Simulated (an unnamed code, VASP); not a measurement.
# BN in VASP and in the unnamed code

```
CELL_PARAMETERS angstrom
2.50399 -0.01252 -0.01252
-1.26284 2.17478 -0.00458
-0.03331 -0.03331 6.66120
ATOMIC_POSITIONS crystal
B 0.33333 0.66667 0.25000
B 0.66667 0.33333 0.75000
N 0.33333 0.66667 0.75000
N 0.66667 0.33333 0.25000
```

Change from the starting cell: equal xy, yz and zx shear strains of -1 %, crystal datasets.

Alike in both runs: task electric field gradients; functional PBEsol; k mesh 11 × 11 × 4; occupations fermi-dirac, width 0.02 eV; no spin polarisation.

|  | VASP | unnamed code |
| --- | --- | --- |
| version | VASP 6.6.1 | unnamed code |
| potentials or method | VASP PAW PBE potentials, release 64 (B, N), cutoff 520 eV | all-electron PAW with datasets made for the crystal, scalar-relativistic |

The unnamed code gave:

* gap on the k mesh at the Fermi level (eV): 4.20
* pressure (GPa): 0.4
* traceless stress, the component that is largest in VASP (GPa): 3.71
* rms of the force components (eV/Å): 0.075
* size of Vzz on the site where it differs most (V/Å²): 28.6

Question: Estimate VASP's values.

Answer: gap on the k mesh at the Fermi level (eV): 4.19; pressure (GPa): 0.8; traceless stress, the component that is largest in VASP (GPa): 3.72; rms of the force components (eV/Å): 0.076; size of Vzz on the site where it differs most (V/Å²): 34.7.

VASP's potentials were made for PBE, not for PBEsol. Atom by atom the forces differ by 0.001 eV/Å (rms over components). The unnamed code ran all-electron here, and VASP with PAW potentials.

Cost of the runs:

|  | VASP | unnamed code |
| --- | --- | --- |
| wall time | not given | 30 s |
| run on | 1 core | 1 thread |
| processor | Intel Xeon Platinum 8488C (Sapphire Rapids) | Arm Neoverse V2 |
| launch command | `mpirun -np 1 vasp_std > vasp.out` | `dft run input.yaml --threads 1 --pin off --max-ram 6144MiB --backend cpu --events-out ev --progress --plain --runs-dir out` |

Each time is that of a single run on a host shared with other jobs, which can slow it. A run may also have computed things that aren't shown. The unnamed code was a development build.
